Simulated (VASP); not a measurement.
# MoS2 in VASP: single point with PBEsol+D4

Aim: the single point of MoS2 with PBEsol+D4.

All numbers are computed with VASP 6.6.1; they aren't measurements. Logs are shortened: lines on timing, memory, paths and dates and some standing lists are left out, and cuts for length are marked.

### Step 1. The cell of the first run

The cell holds a sheet with vacuum, 3 atoms: a = 3.125 Å, b = 3.125 Å, c = 30.040 Å, α = 90.00°, β = 90.00°, γ = 120.00°.

### Step 2. Single point, PBEsol+D4

INCAR reads:

```
ALGO = Normal ; DIPOL = 0.5 0.5 0.285
EDIFF = 1E-6 ; ENCUT = 400
GGA = PS ; GGA_COMPAT = F
IDIPOL = 3 ; ISIF = 2
ISMEAR = 0 ; IVDW = 13
LASPH = T ; LCHARG = F
LDIPOL = T ; LREAL = F
LWAVE = F ; NBANDS = 20
NELM = 120 ; NELMDL = -8
PREC = Accurate ; SIGMA = 0.03
```

KPOINTS reads:

```
k-points
0
Gamma
  12 12 1
```

POSCAR reads:

```
MoS2
1.0
    3.1251697748      0.0000000000      0.0000000000
   -1.5625848874      2.7064764161      0.0000000000
    0.0000000000      0.0000000000     30.0399999981
S Mo
2 1
Direct
    0.6666666667      0.3333333333      0.2329752655
    0.6666666667      0.3333333333      0.3369315255
    0.3333333333      0.6666666667      0.2849533955
```

Potentials or basis: VASP PAW PBE potentials, release 64 (S, Mo_sv).

Run with:

```bash
$ cat potpaw_PBE.64/S/POTCAR potpaw_PBE.64/Mo_sv/POTCAR > POTCAR
$ mpirun -np 1 vasp_std > vasp.out
```

OUTCAR:

```text
EDIFF = 1E-6
   ENCUT = 400
   GGA = PS
   ISIF = 2
   ISMEAR = 0
   IVDW = 13
   LASPH = T
   LREAL = F
   NELM = 120
   NELMDL = -8
   PREC = Accurate

 ion  position               nearest neighbor table
   1  0.667  0.333  0.233-   3 2.39   3 2.39   3 2.39
   2  0.667  0.333  0.337-   3 2.39   3 2.39   3 2.39
   3  0.333  0.667  0.285-   1 2.39   2 2.39   1 2.39   2 2.39   1 2.39   2 2.39

  LATTYP: Found a hexagonal cell.
 ALAT       =     3.1251697748
 C/A-ratio  =     9.6122777842

  Lattice vectors:

 A1 = (   3.1251697748,   0.0000000000,   0.0000000000)
 A2 = (  -1.5625848874,   2.7064764161,   0.0000000000)
 A3 = (   0.0000000000,   0.0000000000,  30.0399999981)

Analysis of symmetry for initial positions (statically):
=====================================================================
 Subroutine PRICEL returns:
 Original cell was already a primitive cell.

 Routine SETGRP: Setting up the symmetry group for a
 hexagonal supercell.

 Subroutine GETGRP returns: Found 12 space group operations
 (whereof  6 operations were pure point group operations)
 out of a pool of 24 trial point group operations.

The static configuration has the point symmetry C_3v.
 The point group associated with its full space group is D_3h.

Analysis of symmetry for dynamics (positions and initial velocities):
=====================================================================
 Subroutine PRICEL returns:
 Original cell was already a primitive cell.

 Routine SETGRP: Setting up the symmetry group for a
 hexagonal supercell.

 Subroutine GETGRP returns: Found 12 space group operations
 (whereof  6 operations were pure point group operations)
 out of a pool of 24 trial point group operations.

The dynamic configuration has the point symmetry C_3v.
 The point group associated with its full space group is D_3h.

 Subroutine INISYM returns: Found 12 space group operations
 (whereof  6 operations are pure point group operations),
 and found     1 'primitive' translations

----------------------------------------------------------------------------------------

                                     Primitive cell

  volume of cell :     254.0843

  direct lattice vectors                    reciprocal lattice vectors
     3.125169775  0.000000000  0.000000000     0.319982616  0.184742049  0.000000000
    -1.562584887  2.706476416  0.000000000     0.000000000  0.369484099  0.000000000
     0.000000000  0.000000000 30.039999998     0.000000000  0.000000000  0.033288948

  length of vectors
     3.125169775  3.125169775 30.039999998     0.369484099  0.369484099  0.033288948

  position of ions in fractional coordinates (direct lattice)
     0.666666667  0.333333333  0.232975266
     0.666666667  0.333333333  0.336931525
     0.333333333  0.666666667  0.284953395

  ion indices of the primitive-cell ions
   primitive index   ion index
                 1           1
                 2           2
                 3           3

----------------------------------------------------------------------------------------

 KPOINTS: k-points

Automatic generation of k-mesh.
 Grid dimensions read from file:
 generate k-points for:   12   12    1

 Generating k-lattice:

  Cartesian coordinates                     Fractional coordinates (reciprocal lattice)
     0.026665218  0.015395171  0.000000000     0.083333333  0.000000000  0.000000000
     0.000000000  0.030790342  0.000000000     0.000000000  0.083333333  0.000000000
     0.000000000  0.000000000  0.033288948     0.000000000  0.000000000  1.000000000

  Length of vectors
     0.030790342  0.030790342  0.033288948

  Shift w.r.t. Gamma in fractional coordinates (k-lattice)
     0.000000000  0.000000000  0.000000000

 Subroutine IBZKPT returns following result:
 ===========================================

 Found     19 irreducible k-points:

 Following reciprocal coordinates:
            Coordinates               Weight
  0.000000  0.000000  0.000000      1.000000
  0.083333 -0.000000  0.000000      6.000000
  0.166667  0.000000  0.000000      6.000000
  0.250000 -0.000000  0.000000      6.000000
  0.333333 -0.000000  0.000000      6.000000
  0.416667 -0.000000  0.000000      6.000000
[... 11 lines left out ...]
  0.333333  0.250000  0.000000     12.000000
  0.333333  0.333333  0.000000      2.000000
   k-points           NKPTS =     19   k-points in BZ     NKDIM =     19   number of bands    NBANDS=     20
   number of dos      NEDOS =    301   number of ions     NIONS =      3
   total plane-waves  NPLWV =  78400
   dimension x,y,z NGX =    20 NGY =   20 NGZ =  196
   dimension x,y,z NGXF=    40 NGYF=   40 NGZF=  392
   ions per type =               2   1
   NGX,Y,Z   is equivalent  to a cutoff of  10.64, 10.64, 10.85 a.u.
   NGXF,Y,Z  is equivalent  to a cutoff of  21.28, 21.28, 21.69 a.u.
 SYSTEM =  unknown system
   PREC   = accura    normal or accurate (medium, high low for compatibility)
   ISTART =      0    job   : 0-new  1-cont  2-samecut
   ICHARG =      2    charge: 1-file 2-atom 10-const
   ISPIN  =      1    spin polarized calculation?
   LNONCOLLINEAR =      F non collinear calculations
   LSORBIT =      F    spin-orbit coupling
   LASPH  =      T    aspherical Exc in radial PAW
   ENCUT  =  400.0 eV  29.40 Ry    5.42 a.u.   5.10  5.10 48.99*2*pi/ulx,y,z
   NELM   =    120;   NELMIN=  2; NELMDL= -8     # of ELM steps
   EDIFF  = 0.1E-05   stopping-criterion for ELM
   LREAL  =      F    real-space projection
   EDIFFG = 0.1E-04   stopping-criterion for IOM
   NSW    =      0    number of steps for IOM
   IBRION =     -1    ionic relax: 0-MD 1-quasi-New 2-CG
   NFREE  =      0    steps in history (QN), initial steepest desc. (CG)
   ISIF   =      2    stress and relaxation
   ISYM   =      2    0-nonsym 1-usesym 2-fastsym
   POTIM  = 0.5000    time-step for ionic-motion
   TEBEG  =    0.0;   TEEND  =   0.0 temperature during run
   PSTRESS=    0.0 pullay stress
   NELECT =      26.0000    total number of electrons
   NUPDOWN=      -1.0000    fix difference up-down
   EMIN   =  10.00;   EMAX   =-10.00  energy-range for DOS
   EFERMI =   0.00;   METHOD = LEGACY
   ISMEAR =     0;   SIGMA  =   0.03  broadening in eV -4-tet -1-fermi 0-gaus
   EFERMI_NEDOS =   21; number of points for ismear=-14 and -15
   IALGO  =     38    algorithm
   IMIX   =      4    mixing-type and parameters
     AMIX     =   0.40;   BMIX     =  1.00
     AMIX_MAG =   1.60;   BMIX_MAG =  1.00
  volume/ion in A,a.u.               =      84.69       571.55
  Fermi-wavevector in a.u.,A,eV,Ry     =   0.765726  1.447012  7.977588  0.586336
  Thomas-Fermi vector in A             =   1.865909
   LORBIT       =      0    0 simple, 1 ext, 2 COOP (PROOUT), +10 PAW based schemes
   GGA     = PS    functional components
   LHFCALC =     F    Hartree Fock is set to
   AEXX    =    0.0000 exact exchange contribution
   IVDW    =    13    specifies the selected vdW correction
   LEPSILON=     F    determine dielectric tensor
   LRPA    =     F    only Hartree local field effects (RPA)
 non-spin polarized calculation
 Gauss-broadening in eV      SIGMA  =   0.03
  energy-cutoff  :      400.00
  volume of cell :      254.08
 maximum number of plane-waves:      4651
   NGX = 11   NGY = 11   NGZ = 97

 dipolmoment           0.000000      0.000000     -0.000006 electrons x Angstroem

 number of electron      26.0000004 magnetization

 dipolmoment           0.000000      0.000000      0.000004 electrons x Angstroem

 Free energy of the ion-electron system (eV)
  ---------------------------------------------------
  ext. energy  EPLUGINS =         0.00000000
  ---------------------------------------------------
  free energy    TOTEN  =       -23.42034810 eV

  energy without entropy =      -23.42034810  energy(sigma->0) =      -23.42034810

 E-fermi :  -2.9198     XC(G=0):  -2.6143

 val. band max:       -3.2513885430   @ k =   0.3333   0.3333   0.0000
 cond. band min:      -1.3835450080   @ k =   0.3333   0.3333   0.0000
 fundamental gap:      1.8678435350
 Fermi energy:        -2.9198042441

 k-point     1 :       0.0000    0.0000    0.0000
  band No.  band energies     occupation
      1     -63.9343      2.00000
      2     -38.1618      2.00000
      3     -37.8768      2.00000
      4     -37.8768      2.00000
      5     -17.5289      2.00000
      6     -16.1675      2.00000
[... 12 lines left out ...]
     19       2.3675      0.00000
     20       2.7301      0.00000

 k-point     2 :       0.0833   -0.0000    0.0000
  band No.  band energies     occupation
      1     -63.9311      2.00000
      2     -38.1555      2.00000
      3     -37.9080      2.00000
      4     -37.8838      2.00000
      5     -17.4167      2.00000
      6     -16.1213      2.00000
[... 12 lines left out ...]
     19       2.5089      0.00000
     20       2.8807      0.00000

 k-point     3 :       0.1667    0.0000    0.0000
  band No.  band energies     occupation
      1     -63.9222      2.00000
      2     -38.1385      2.00000
      3     -37.9933      2.00000
      4     -37.9031      2.00000
      5     -17.0973      2.00000
      6     -15.9898      2.00000
[... 12 lines left out ...]
     19       2.9227      0.00000
     20       3.3085      0.00000

 k-point     4 :       0.2500   -0.0000    0.0000
  band No.  band energies     occupation
      1     -63.9101      2.00000
      2     -38.1151      2.00000
      3     -38.1081      2.00000
      4     -37.9294      2.00000
      5     -16.6223      2.00000
      6     -15.7957      2.00000
[... 314 lines left out ...]
 k-point    18 :       0.3333    0.2500    0.0000
  band No.  band energies     occupation
      1     -63.8813      2.00000
      2     -38.2536      2.00000
      3     -38.1143      2.00000
      4     -38.0597      2.00000
      5     -15.2291      2.00000
      6     -15.2001      2.00000
[... 12 lines left out ...]
     19       5.0638      0.00000
     20       6.1381      0.00000

 k-point    19 :       0.3333    0.3333    0.0000
  band No.  band energies     occupation
      1     -63.8797      2.00000
      2     -38.2193      2.00000
      3     -38.1677      2.00000
      4     -38.0565      2.00000
      5     -15.1526      2.00000
      6     -15.1391      2.00000
[... 12 lines left out ...]
     19       4.3748      0.00000
     20       6.4298      0.00000

------------------------ aborting loop because EDIFF is reached ----------------------------------------

 vacuum level on the upper side and lower side of the slab       (xc-potential included)        -0.007        -0.008

  DFT-D4 for vdW energy calculation

  Edisp (eV):   -0.51427

  FORCE on cell =-STRESS in cart. coord.  units (eV):
  Direction    XX          YY          ZZ          XY          YZ          ZX
  --------------------------------------------------------------------------------------
  -------------------------------------------------------------------------------------
  Total      -0.09168    -0.09168    -0.11120    -0.00000     0.00000     0.00000
  in kB      -0.57810    -0.57810    -0.70117    -0.00000     0.00000     0.00000
  external pressure =       -0.62 kB  Pullay stress =        0.00 kB

 VOLUME and BASIS-vectors are now :
 -----------------------------------------------------------------------------
  energy-cutoff  :      400.00
  volume of cell :      254.08
      direct lattice vectors                 reciprocal lattice vectors
     3.125169775  0.000000000  0.000000000     0.319982616  0.184742049  0.000000000
    -1.562584887  2.706476416  0.000000000     0.000000000  0.369484099  0.000000000
     0.000000000  0.000000000 30.039999998     0.000000000  0.000000000  0.033288948

 POSITION                                       TOTAL-FORCE (eV/Angst)
 -----------------------------------------------------------------------------------
      1.56258      0.90216      6.99858        -0.000000     -0.000000      0.002055
      1.56258      0.90216     10.12142         0.000000     -0.000000     -0.002055
     -0.00000      1.80432      8.56000         0.000000      0.000000     -0.000000
 -----------------------------------------------------------------------------------
    total drift:                                0.000001     -0.000000      0.000059

  FREE ENERGIE OF THE ION-ELECTRON SYSTEM (eV)
  ---------------------------------------------------
  free  energy   TOTEN  =       -23.9346206623 eV

  energy  without entropy=      -23.9346206623  energy(sigma->0) =      -23.93462066

 vacuum level on the upper side and lower side of the slab         2.661         2.661
```

Run time: 88 s. Hardware: 1 thread of Intel Xeon 8481C, shared host; peak memory 0.3 GiB.

Results:

| Quantity | Value |
| --- | --- |
| Free energy | -23.9346 eV |
| Band gap on the k mesh | 1.87 eV |
| Dispersion energy per atom | -0.171 eV |

Forces on the atoms (eV/Å):
```
S    0.000  0.000  0.002
S    0.000  0.000 -0.002
Mo   0.000  0.000  0.000
```

Caveat: the PAW data sets were made with another functional, which shifts forces and pressure a little.
